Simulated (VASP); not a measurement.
# GaSb in VASP: a series of runs

GaSb is run at these levels: r2SCAN, PBE; tasks: single point.

All numbers are computed with VASP 6.6.1; they aren't measurements. Logs are shortened: lines on timing, memory, paths and dates and some standing lists are left out, and cuts for length are marked.

## (1) The cell of the first run

Symmetry: I-4m2, No. 119, tetragonal system. Conventional cell: a = 4.357 Å, b = 4.357 Å, c = 6.107 Å, α = 90.00°, β = 90.00°, γ = 90.00°. Within 3.5 Å of Ga (site symmetry -4m2) lie 4 Sb at 2.66 Å. Within 3.5 Å of Sb (site symmetry -4m2) lie 4 Ga at 2.66 Å.

## (2) Single point, r2SCAN (epitaxial xy strain +0.5%)

POSCAR reads:

```
GaSb
1.0
    0.0000000000      3.0812081940      3.0536152848
    3.0812081940      0.0000000000      3.0536152848
    3.0812081940      3.0812081940      0.0000000000
Ga Sb
1 1
Direct
    0.0000000000      0.0000000000      0.0000000000
    0.2500000000      0.2500000000      0.2500000000
```

INCAR.step1 reads:

```
SYSTEM = GaSb
ALGO = Normal
EDIFF = 1E-4
ENCUT = 520
GGA = PE
ISMEAR = -1
LASPH = .TRUE.
LCHARG = .FALSE.
LREAL = .FALSE.
LWAVE = .TRUE.
NBANDS = 16
NELM = 100
PREC = Accurate
SIGMA = 0.02
```

INCAR.step2 reads:

```
SYSTEM = GaSb
ALGO = Normal
EDIFF = 1E-6
ENCUT = 520
ISIF = 2
ISMEAR = -1
ISTART = 1
LASPH = .TRUE.
LCHARG = .FALSE.
LMIXTAU = .TRUE.
LREAL = .FALSE.
LWAVE = .FALSE.
METAGGA = R2SCAN
NBANDS = 16
NELM = 100
PREC = Accurate
SIGMA = 0.02
```

KPOINTS reads:

```
k-points
0
G
  8 8 8
  0 0 0
```

Potentials or basis: VASP PAW PBE potentials, release 64 (Ga_d, Sb).

Command:

```sh
cat potpaw_PBE.64/Ga_d/POTCAR potpaw_PBE.64/Sb/POTCAR > POTCAR
cp INCAR.step1 INCAR
mpirun -np 1 vasp_std > vasp.out
cp INCAR.step2 INCAR
mpirun -np 1 vasp_std > vasp.out
```

OUTCAR:

```text
SYSTEM = GaSb
   EDIFF = 1E-6
   ENCUT = 520
   ISIF = 2
   ISMEAR = -1
   ISTART = 1
   LASPH = .TRUE.
   LREAL = .FALSE.
   METAGGA = R2SCAN
   NELM = 100
   PREC = Accurate

 ion  position               nearest neighbor table
   1  0.000  0.000  0.000-   2 2.66   2 2.66   2 2.66   2 2.66
   2  0.250  0.250  0.250-   1 2.66   1 2.66   1 2.66   1 2.66

  LATTYP: Found a body centered tetragonal cell.
 ALAT       =     4.3574864164
 C/A-ratio  =     1.4015489633

  Lattice vectors:

 A1 = (   0.0000000000,  -3.0812081940,  -3.0536152848)
 A2 = (   0.0000000000,   3.0812081940,  -3.0536152848)
 A3 = (   3.0812081940,   0.0000000000,   3.0536152848)

Analysis of symmetry for initial positions (statically):
=====================================================================
 Subroutine PRICEL returns:
 Original cell was already a primitive cell.

 Routine SETGRP: Setting up the symmetry group for a
 body centered tetragonal supercell.

 Subroutine GETGRP returns: Found  8 space group operations
 (whereof  8 operations were pure point group operations)
 out of a pool of 16 trial point group operations.

The static configuration has the point symmetry D_2d.

Analysis of symmetry for dynamics (positions and initial velocities):
=====================================================================
 Subroutine PRICEL returns:
 Original cell was already a primitive cell.

 Routine SETGRP: Setting up the symmetry group for a
 body centered tetragonal supercell.

 Subroutine GETGRP returns: Found  8 space group operations
 (whereof  8 operations were pure point group operations)
 out of a pool of 16 trial point group operations.

The dynamic configuration has the point symmetry D_2d.

 Subroutine INISYM returns: Found  8 space group operations
 (whereof  8 operations are pure point group operations),
 and found     1 'primitive' translations

----------------------------------------------------------------------------------------

                                     Primitive cell

  volume of cell :      57.9811

  direct lattice vectors                    reciprocal lattice vectors
     0.000000000  3.081208194  3.053615285    -0.162274007  0.162274007  0.163740338
     3.081208194  0.000000000  3.053615285     0.162274007 -0.162274007  0.163740338
     3.081208194  3.081208194  0.000000000     0.162274007  0.162274007 -0.163740338

  length of vectors
     4.338019161  4.338019161  4.357486416     0.281915954  0.281915954  0.281915954

  position of ions in fractional coordinates (direct lattice)
     0.000000000  0.000000000  0.000000000
     0.250000000  0.250000000  0.250000000

  ion indices of the primitive-cell ions
   primitive index   ion index
                 1           1
                 2           2

----------------------------------------------------------------------------------------

 KPOINTS: k-points

Automatic generation of k-mesh.
 Grid dimensions read from file:
 generate k-points for:    8    8    8

 Generating k-lattice:

  Cartesian coordinates                     Fractional coordinates (reciprocal lattice)
    -0.020284251  0.020284251  0.020467542     0.125000000  0.000000000  0.000000000
     0.020284251 -0.020284251  0.020467542     0.000000000  0.125000000  0.000000000
     0.020284251  0.020284251 -0.020467542    -0.000000000 -0.000000000  0.125000000

  Length of vectors
     0.035239494  0.035239494  0.035239494

  Shift w.r.t. Gamma in fractional coordinates (k-lattice)
     0.000000000  0.000000000  0.000000000

 Subroutine IBZKPT returns following result:
 ===========================================

 Found     59 irreducible k-points:

 Following reciprocal coordinates:
            Coordinates               Weight
  0.000000  0.000000  0.000000      1.000000
  0.125000  0.000000  0.000000      8.000000
  0.250000  0.000000  0.000000      8.000000
  0.375000  0.000000  0.000000      8.000000
  0.500000  0.000000  0.000000      4.000000
  0.125000  0.125000  0.000000      2.000000
[... 16 lines left out ...]
  0.250000  0.000000  0.125000     16.000000
  0.375000  0.000000  0.125000     16.000000
 [... further k-points ...]
   k-points           NKPTS =     59   k-points in BZ     NKDIM =     59   number of bands    NBANDS=     16
   number of dos      NEDOS =    301   number of ions     NIONS =      2
   total plane-waves  NPLWV =  32768
   dimension x,y,z NGX =    32 NGY =   32 NGZ =   32
   dimension x,y,z NGXF=    64 NGYF=   64 NGZF=   64
   ions per type =               1   1
   NGX,Y,Z   is equivalent  to a cutoff of  12.26, 12.26, 12.21 a.u.
   NGXF,Y,Z  is equivalent  to a cutoff of  24.53, 24.53, 24.42 a.u.
 SYSTEM =  GaSb
   PREC   = accura    normal or accurate (medium, high low for compatibility)
   ISTART =      1    job   : 0-new  1-cont  2-samecut
   ICHARG =      0    charge: 1-file 2-atom 10-const
   ISPIN  =      1    spin polarized calculation?
   LNONCOLLINEAR =      F non collinear calculations
   LSORBIT =      F    spin-orbit coupling
   LASPH  =      T    aspherical Exc in radial PAW
   ENCUT  =  520.0 eV  38.22 Ry    6.18 a.u.   8.07  8.07  8.10*2*pi/ulx,y,z
   NELM   =    100;   NELMIN=  2; NELMDL=  0     # of ELM steps
   EDIFF  = 0.1E-05   stopping-criterion for ELM
   LREAL  =      F    real-space projection
   EDIFFG = 0.1E-04   stopping-criterion for IOM
   NSW    =      0    number of steps for IOM
   IBRION =     -1    ionic relax: 0-MD 1-quasi-New 2-CG
   NFREE  =      0    steps in history (QN), initial steepest desc. (CG)
   ISIF   =      2    stress and relaxation
   ISYM   =      2    0-nonsym 1-usesym 2-fastsym
   POTIM  = 0.5000    time-step for ionic-motion
   TEBEG  =    0.0;   TEEND  =   0.0 temperature during run
   PSTRESS=    0.0 pullay stress
   NELECT =      18.0000    total number of electrons
   NUPDOWN=      -1.0000    fix difference up-down
   EMIN   =  10.00;   EMAX   =-10.00  energy-range for DOS
   EFERMI =   0.00;   METHOD = LEGACY
   ISMEAR =    -1;   SIGMA  =   0.02  broadening in eV -4-tet -1-fermi 0-gaus
   EFERMI_NEDOS =   21; number of points for ismear=-14 and -15
   IALGO  =     38    algorithm
   IMIX   =      4    mixing-type and parameters
     AMIX     =   0.40;   BMIX     =  1.00
     AMIX_MAG =   1.60;   BMIX_MAG =  1.00
  volume/ion in A,a.u.               =      28.99       195.64
  Fermi-wavevector in a.u.,A,eV,Ry     =   1.108503  2.094767 16.718551  1.228779
  Thomas-Fermi vector in A             =   2.245031
   LORBIT       =      0    0 simple, 1 ext, 2 COOP (PROOUT), +10 PAW based schemes
   METAGGA = R2SCAN    functional components
   LHFCALC =     F    Hartree Fock is set to
   AEXX    =    0.0000 exact exchange contribution
   IVDW    =     0    specifies the selected vdW correction
   LEPSILON=     F    determine dielectric tensor
   LRPA    =     F    only Hartree local field effects (RPA)
 non-spin polarized calculation
  energy-cutoff  :      520.00
  volume of cell :       57.98
 maximum number of plane-waves:      1588
   NGX = 17   NGY = 17   NGZ = 17

 number of electron      17.9999993 magnetization

 Free energy of the ion-electron system (eV)
  ---------------------------------------------------
  ext. energy  EPLUGINS =         0.00000000
  ---------------------------------------------------
  free energy    TOTEN  =       -37.59997191 eV

  energy without entropy =      -37.59997136  energy(sigma->0) =      -37.59997163

 E-fermi :   4.7506     XC(G=0):  -9.6623

 val. band max:        4.5910416372   @ k =   0.0000   0.0000   0.0000
 cond. band min:       4.9076024015   @ k =   0.0000   0.0000   0.0000
 fundamental gap:      0.3165607643
 Fermi energy:         4.7505919431

 k-point     1 :       0.0000    0.0000    0.0000
  band No.  band energies     occupation
      1     -10.9193      2.00000
      2     -10.9193      2.00000
      3     -10.9181      2.00000
      4     -10.8645      2.00000
      5     -10.8632      2.00000
      6      -7.2851      2.00000
[... 8 lines left out ...]
     15      13.4771      0.00000
     16      13.6241      0.00000

 k-point     2 :       0.1250    0.0000    0.0000
  band No.  band energies     occupation
      1     -10.9232      2.00000
      2     -10.9174      2.00000
      3     -10.9166      2.00000
      4     -10.8647      2.00000
      5     -10.8634      2.00000
      6      -7.1187      2.00000
[... 8 lines left out ...]
     15      12.7357      0.00000
     16      12.8363      0.00000

 k-point     3 :       0.2500    0.0000    0.0000
  band No.  band energies     occupation
      1     -10.9333      2.00000
      2     -10.9131      2.00000
      3     -10.9123      2.00000
      4     -10.8649      2.00000
      5     -10.8635      2.00000
      6      -6.6451      2.00000
[... 8 lines left out ...]
     15      12.5564      0.00000
     16      12.5978      0.00000

 k-point     4 :       0.3750    0.0000    0.0000
  band No.  band energies     occupation
      1     -10.9432      2.00000
      2     -10.9093      2.00000
      3     -10.9086      2.00000
      4     -10.8647      2.00000
      5     -10.8631      2.00000
      6      -5.9887      2.00000
[... 8 lines left out ...]
     15      13.5556      0.00000
     16      13.5869      0.00000
[... 324 lines left out ...]
 k-point    22 :       0.1250    0.0000    0.1250
  band No.  band energies     occupation
      1     -10.9269      2.00000
      2     -10.9156      2.00000
      3     -10.9145      2.00000
      4     -10.8650      2.00000
      5     -10.8633      2.00000
      6      -7.0636      2.00000
[... 8 lines left out ...]
     15      11.9648      0.00000
     16      13.7943      0.00000

 k-point    23 :       0.2500    0.0000    0.1250
  band No.  band energies     occupation
      1     -10.9353      2.00000
      2     -10.9117      2.00000
      3     -10.9105      2.00000
      4     -10.8662      2.00000
      5     -10.8630      2.00000
      6      -6.6896      2.00000
[... 8 lines left out ...]
     15      13.1163      0.00000
     16      13.5985      0.00000

 k-point    24 :       0.3750    0.0000    0.1250
  band No.  band energies     occupation
      1     -10.9440      2.00000
      2     -10.9083      2.00000
      3     -10.9066      2.00000
      4     -10.8663      2.00000
      5     -10.8629      2.00000
      6      -6.0742      2.00000
[... 8 lines left out ...]
     15      13.5013      0.00000
     16      14.2649      0.00000

 [... further k-points ...]
[... 5 lines left out ...]
  --------------------------------------------------------------------------------------
  -------------------------------------------------------------------------------------
  Total       -0.1343852     -0.1343852      0.0200269      0.0000000      0.0000000      0.0000000
  in kB       -3.7134338     -3.7134338      0.5533987      0.0000000      0.0000000      0.0000000
  external PRESSURE =      -2.2911563 kB  Pullay stress =       0.0000000 kB

 VOLUME and BASIS-vectors are now :
 -----------------------------------------------------------------------------
  energy-cutoff  :      520.00
  volume of cell :       57.98
      direct lattice vectors                 reciprocal lattice vectors
     0.000000000  3.081208194  3.053615285    -0.162274007  0.162274007  0.163740338
     3.081208194  0.000000000  3.053615285     0.162274007 -0.162274007  0.163740338
     3.081208194  3.081208194  0.000000000     0.162274007  0.162274007 -0.163740338

 POSITION                                       TOTAL-FORCE (eV/Angst)
 -----------------------------------------------------------------------------------
      0.00000      0.00000      0.00000        -0.000000     -0.000000      0.000000
      1.54060      1.54060      1.52681         0.000000      0.000000      0.000000
 -----------------------------------------------------------------------------------
    total drift:                               -0.000003     -0.000003     -0.000000

  FREE ENERGIE OF THE ION-ELECTRON SYSTEM (eV)
  ---------------------------------------------------
  free  energy   TOTEN  =       -37.5999719073 eV

  energy  without entropy=      -37.5999713552  energy(sigma->0) =      -37.59997163
```

Wall time 2.5 min (1 thread of AMD EPYC 7R43 (Zen 3), shared host); peak memory 0.19 GiB.

Results:

```yaml
Free_energy: -37.6000 eV
Pressure: -0.2 GPa
Band_gap_on_the_k_mesh: 0.32 eV, direct
```

Stress tensor (GPa, compression positive):
```
-0.37  0.00  0.00
 0.00 -0.37  0.00
 0.00  0.00  0.06
```

Caveat: the cell differs from its parent crystal (epitaxial xy strain +0.5%); the PAW data sets were made with another functional, which shifts forces and pressure a little; spin-orbit coupling is left out, which moves the levels of the heavy elements.

## (3) Single point, PBE (shear xy strain +2.5%)

INCAR reads:

```
PREC = Accurate
ENCUT = 520
EDIFF = 1E-7
ISMEAR = -1
SIGMA = 0.02
LREAL = F
LASPH = T
NELM = 80
ALGO = Normal
ISIF = 2
LWAVE = F
LCHARG = F
GGA = PE
NBANDS = 16
```

KPOINTS reads:

```
Automatic mesh
0
Gamma
  8 8 8
```

POSCAR reads:

```
GaSb
1.0
    0.0383234850      3.0658788000      3.0658788000
    3.0658788000      0.0383234850      3.0658788000
    3.1042022850      3.1042022850      0.0000000000
Ga Sb
1 1
Direct
    0.0016519811      0.0016519811     -0.0016519811
    0.2483480189      0.2483480189      0.2516519811
```

Potentials or basis: VASP PAW PBE potentials, release 64 (Ga_d, Sb).

Command:

```sh
cat potpaw_PBE.64/Ga_d/POTCAR potpaw_PBE.64/Sb/POTCAR > POTCAR
mpirun -np 1 vasp_std > vasp.out
```

Wall time 81 s (1 thread of AMD EPYC 7R43 (Zen 3), shared host); peak memory 0.21 GiB.

Results (log left out):

| Quantity | Value |
| --- | --- |
| Free energy | -7.3470 eV |
| Pressure | 2.1 GPa |
| Largest force | 0.029 eV/Å |
| Band gap on the k mesh | 0.04 eV, direct |

Forces in eV/Å, atoms in the order of the input:
```
Ga   0.000  0.000  0.029
Sb   0.000  0.000 -0.029
```

Stress tensor (GPa, compression positive):
```
 2.08 -1.01  0.00
-1.01  2.08  0.00
 0.00  0.00  2.07
```

Levels at points of the mesh, in eV from the valence-band top:
```
           k point  band 5  band 6  band 7  band 8  band 9  band 10  band 11  band 12  band 13  band 14
(0.00, 0.00, 0.00)  -15.02  -11.48   -0.14   -0.13    0.00     0.04     2.62     2.74     2.84     5.76
(0.50, 0.00, 0.00)  -15.02   -9.82   -6.37   -1.28   -1.22     0.23     3.62     3.68     6.36     9.28
(0.50, 0.50, 0.00)  -15.02   -9.05   -6.83   -2.72   -2.47     0.80     1.29     8.53     8.66     9.96
(0.00, 0.00, 0.50)  -15.02   -9.92   -6.39   -1.17   -1.10     0.45     3.71     3.78     6.48     9.13
(0.50, 0.00, 0.50)  -15.02   -9.05   -6.83   -2.60   -2.60     0.86     1.21     8.55     8.56     9.97
```

Caveat: the cell differs from its parent crystal (shear xy strain +2.5%); spin-orbit coupling is left out, which moves the levels of the heavy elements. A k mesh can miss the band edges.

(Part 1 of 2 ends here.)
